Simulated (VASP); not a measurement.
# BaTe (Fm-3m) in VASP: a series of runs, part 2 of 2

VASP 6.6.1. Earlier steps stand in the parts before.

## Step 3: Elastic constants, PBEsol

INCAR

```
PREC = Accurate ; ENCUT = 600
EDIFF = 1E-8 ; ISMEAR = 0
SIGMA = 0.01 ; LREAL = F
LASPH = T ; NELM = 100
ALGO = Normal ; ISIF = 3
LWAVE = F ; LCHARG = F
GGA = PS ; IBRION = 6
NFREE = 2 ; POTIM = 0.015
NSW = 1
```

KPOINTS

```
regular mesh
0
Gamma
  6 6 6
```

POSCAR

```
BaTe
1.0
    0.0000000000      3.4713739177      3.4713739177
    3.4713739177      0.0000000000      3.4713739177
    3.4713739177      3.4713739177      0.0000000000
Ba Te
1 1
Direct
    0.0000000000      0.0000000000      0.0000000000
    0.5000000000      0.5000000000      0.5000000000
```

Potentials or basis: VASP PAW PBE potentials, release 64 (Ba_sv, Te).

Run with:

```console
$ cat potpaw_PBE.64/Ba_sv/POTCAR potpaw_PBE.64/Te/POTCAR > POTCAR
$ mpirun -np 1 vasp_std > vasp.out
```

OUTCAR:

```text
PREC = Accurate
   ENCUT = 600
   EDIFF = 1E-8
   ISMEAR = 0
   LREAL = F
   LASPH = T
   NELM = 100
   ISIF = 3
   GGA = PS
   IBRION = 6
   NFREE = 2
   POTIM = 0.015
   NSW = 1

 ion  position               nearest neighbor table
   1  0.000  0.000  0.000-   2 3.47   2 3.47   2 3.47   2 3.47   2 3.47   2 3.47
   2  0.500  0.500  0.500-   1 3.47   1 3.47   1 3.47   1 3.47   1 3.47   1 3.47

  LATTYP: Found a face centered cubic cell.
 ALAT       =     6.9427478354

  Lattice vectors:

 A1 = (   0.0000000000,   3.4713739177,   3.4713739177)
 A2 = (   3.4713739177,   0.0000000000,   3.4713739177)
 A3 = (   3.4713739177,   3.4713739177,   0.0000000000)

Analysis of symmetry for initial positions (statically):
=====================================================================
 Subroutine PRICEL returns:
 Original cell was already a primitive cell.

 Routine SETGRP: Setting up the symmetry group for a
 face centered cubic supercell.

 Subroutine GETGRP returns: Found 48 space group operations
 (whereof 48 operations were pure point group operations)
 out of a pool of 48 trial point group operations.

The static configuration has the point symmetry O_h .

Analysis of symmetry for dynamics (positions and initial velocities):
=====================================================================
 Subroutine PRICEL returns:
 Original cell was already a primitive cell.

 Routine SETGRP: Setting up the symmetry group for a
 face centered cubic supercell.

 Subroutine GETGRP returns: Found 48 space group operations
 (whereof 48 operations were pure point group operations)
 out of a pool of 48 trial point group operations.

The dynamic configuration has the point symmetry O_h .

 Subroutine INISYM returns: Found 48 space group operations
 (whereof 48 operations are pure point group operations),
 and found     1 'primitive' translations

----------------------------------------------------------------------------------------

                                     Primitive cell

  volume of cell :      83.6631

  direct lattice vectors                    reciprocal lattice vectors
     0.000000000  3.471373918  3.471373918    -0.144035189  0.144035189  0.144035189
     3.471373918  0.000000000  3.471373918     0.144035189 -0.144035189  0.144035189
     3.471373918  3.471373918  0.000000000     0.144035189  0.144035189 -0.144035189

  length of vectors
     4.909264074  4.909264074  4.909264074     0.249476266  0.249476266  0.249476266

  position of ions in fractional coordinates (direct lattice)
     0.000000000  0.000000000  0.000000000
     0.500000000  0.500000000  0.500000000

  ion indices of the primitive-cell ions
   primitive index   ion index
                 1           1
                 2           2

[... 296 lines left out ...]
  ---------------------------------------------------
  ext. energy  EPLUGINS =         0.00000000
  ---------------------------------------------------
  free energy    TOTEN  =        -9.18993524 eV

  energy without entropy =       -9.18993524  energy(sigma->0) =       -9.18993524

 E-fermi :   2.3564     XC(G=0):  -8.5095

 val. band max:        2.3111381437   @ k =   0.0000   0.0000   0.0000
 cond. band min:       3.6845486351   @ k =   0.0000   0.5000   0.5000
 fundamental gap:      1.3734104914
 Fermi energy:         2.3564031370

 k-point     1 :       0.0000    0.0000    0.0000
  band No.  band energies     occupation
      1     -24.6084      2.00000
      2      -9.7533      2.00000
      3      -9.7532      2.00000
      4      -9.7532      2.00000
      5      -7.3237      2.00000
      6       2.3111      2.00000
      7       2.3111      2.00000
      8       2.3111      2.00000
      9       5.1586      0.00000
     10       5.1590      0.00000
     11       5.1590      0.00000
     12       5.1603      0.00000
[... 331 lines left out ...]
 k-point    24 :       0.0000   -0.3333    0.3333
  band No.  band energies     occupation
      1     -24.5891      2.00000
      2     -10.0530      2.00000
      3      -9.9235      2.00000
      4      -9.7994      2.00000
      5      -6.7773      2.00000
      6       0.6433      2.00000
      7       1.2780      2.00000
      8       1.3283      2.00000
      9       5.4406      0.00000
     10       6.8833      0.00000
     11       7.1231      0.00000
     12       7.2777      0.00000

 [... further k-points ...]

------------------------ aborting loop because EDIFF is reached ----------------------------------------

  FORCE on cell =-STRESS in cart. coord.  units (eV):
  Direction    XX          YY          ZZ          XY          YZ          ZX
  --------------------------------------------------------------------------------------
  -------------------------------------------------------------------------------------
  Total        0.1976127      0.1934112      0.1934112      0.0000000      0.0000000      0.0000000
  in kB        3.7843496      3.7038888      3.7038888      0.0000000      0.0000000      0.0000000
  external PRESSURE =       3.7307090 kB  Pullay stress =       0.0000000 kB
[... 17 lines left out ...]
  FREE ENERGIE OF THE ION-ELECTRON SYSTEM (eV)
  ---------------------------------------------------
  free  energy   TOTEN  =        -9.1899352407 eV

  energy  without entropy=       -9.1899352407  energy(sigma->0) =       -9.18993524

 INTERNAL STRAIN TENSORS FROM STRAINED CELLS
 ============================================

 INTERNAL STRAIN TENSOR FOR ION    1 for displacements in x,y,z  (eV/Angst):
          X           Y           Z          XY          YZ          ZX
  --------------------------------------------------------------------------------
  x    -0.00000     0.00000     0.00000    -0.00000    -0.00000     0.00000
  y    -0.00000     0.00000     0.00000    -0.00000     0.00000     0.00000
  z     0.00000    -0.00000     0.00000     0.00000    -0.00000     0.00000

 INTERNAL STRAIN TENSORS FROM DISPLACED ATOMS
 ============================================

 INTERNAL STRAIN TENSOR FOR ION    1 for displacements in x,y,z  (eV/Angst):
          X           Y           Z          XY          YZ          ZX
  --------------------------------------------------------------------------------
  x     0.00000     0.00000     0.00000     0.00000     0.00000     0.00000
  y     0.00000     0.00000     0.00000     0.00000     0.00000     0.00000
  z     0.00000     0.00000     0.00000     0.00000     0.00000     0.00000

 INTERNAL STRAIN TENSOR FOR ION    2 for displacements in x,y,z  (eV/Angst):
          X           Y           Z          XY          YZ          ZX
  --------------------------------------------------------------------------------
  x     0.00000     0.00000     0.00000     0.00000     0.00000     0.00000
  y     0.00000     0.00000     0.00000     0.00000     0.00000     0.00000
  z     0.00000     0.00000     0.00000     0.00000     0.00000     0.00000

 Eigenvectors and eigenvalues of the dynamical matrix
 ----------------------------------------------------

   1 f  =    2.926265 THz    18.386263 2PiTHz   97.609681 cm-1    12.102053 meV
             X         Y         Z           dx          dy          dz
      0.000000  0.000000  0.000000     0.626536   -0.288421    0.074770
      3.471374  3.471374  3.471374    -0.650391    0.299403   -0.077617
[... 21 lines left out ...]
   6 f/i=    0.000929 THz     0.005838 2PiTHz    0.030991 cm-1     0.003842 meV
             X         Y         Z           dx          dy          dz
      0.000000  0.000000  0.000000    -0.475488    0.340728   -0.420108
      3.471374  3.471374  3.471374    -0.458048    0.328230   -0.404699

--------------------------------------------------------------------------------------------------------

 ELASTIC MODULI CONTR FROM IONIC RELAXATION (kBar)
 Direction    XX          YY          ZZ          XY          YZ          ZX
 --------------------------------------------------------------------------------
 XX           0.0000      0.0000      0.0000      0.0000      0.0000      0.0000
 YY           0.0000      0.0000      0.0000      0.0000      0.0000      0.0000
 ZZ           0.0000      0.0000      0.0000      0.0000      0.0000      0.0000
 XY           0.0000      0.0000      0.0000      0.0000      0.0000      0.0000
 YZ           0.0000      0.0000      0.0000      0.0000      0.0000      0.0000
 ZX           0.0000      0.0000      0.0000      0.0000      0.0000      0.0000
 --------------------------------------------------------------------------------

 TOTAL ELASTIC MODULI (kBar)
 Direction    XX          YY          ZZ          XY          YZ          ZX
 --------------------------------------------------------------------------------
 XX         822.6699     85.2873     85.2873      0.0000     -0.0000     -0.0000
 YY          85.2873    822.6699     85.2873     -0.0000      0.0000     -0.0000
 ZZ          85.2873     85.2873    822.6699     -0.0000      0.0000     -0.0000
 XY           0.0000     -0.0000     -0.0000    109.9597      0.0000      0.0000
 YZ          -0.0000      0.0000      0.0000      0.0000    109.9597      0.0000
 ZX          -0.0000     -0.0000     -0.0000      0.0000      0.0000    109.9597
 --------------------------------------------------------------------------------
```

stdout:

```text
POSCAR found type information on POSCAR BaTe
 POSCAR found :  2 types and       2 ions
 scaLAPACK will be used
 -----------------------------------------------------------------------------
|                                                                             |
|                                                                             |
|     You enforced a specific xc type in the INCAR file but a different       |
|     I HOPE YOU KNOW WHAT YOU ARE DOING!                                     |
|                                                                             |
[... 33 lines left out ...]
 Finite differences progress:
 bond charge predicted
 Finite differences progress:
 bond charge predicted
 Finite differences progress:
 bond charge predicted
 Finite differences progress:
 bond charge predicted
 Finite differences progress:
 bond charge predicted
 Finite differences progress:
```

Run time: 5.3 min. Hardware: 1 thread of Intel Xeon 6975P-C (Granite Rapids), shared host; peak memory 0.35 GiB.

Results:

- Elastic constants C11, C12, C44: 83, 9, 11 GPa
- Voigt bulk modulus: 33 GPa
- Highest phonon frequency at Γ, LO-TO splitting left out: 98 cm⁻¹

Phonon frequencies in cm⁻¹ (negative: imaginary):
```tsv
q point	frequencies
(0.000, 0.000, 0.000)	0 0 0 98 98 98
```

Elastic tensor in Voigt notation (GPa, in the Cartesian axes of the cell as first typed):
```
83  9  9  0  0  0
 9 83  9  0  0  0
 9  9 83  0  0  0
 0  0  0 11  0  0
 0  0  0  0 11  0
 0  0  0  0  0 11
```

Clamped-ion elastic tensor (GPa):
```
83  9  9  0  0  0
 9 83  9  0  0  0
 9  9 83  0  0  0
 0  0  0 11  0  0
 0  0  0  0 11  0
 0  0  0  0  0 11
```

Pressure term: the cell is under a pressure of 0.37 GPa, the mean of the first three numbers on the first "in kB" line of OUTCAR. That line isn't among those quoted here. VASP's IBRION = 6 tables leave the pressure out of the nine constants of the upper-left block (C11, C12, …, C33). This is a convention, and it matters only for a stressed cell: the moduli and the test of stability need the slopes of stress against strain, which include it. So 0.37 GPa was added to those nine, and the others, such as C44, are unchanged. That makes C11 83 GPa in place of 82. The table in the OUTCAR excerpt is as VASP printed it.

Caveat: the PAW data sets were made with another functional, which shifts forces and pressure a little; spin-orbit coupling is left out, which moves the levels of the heavy elements.
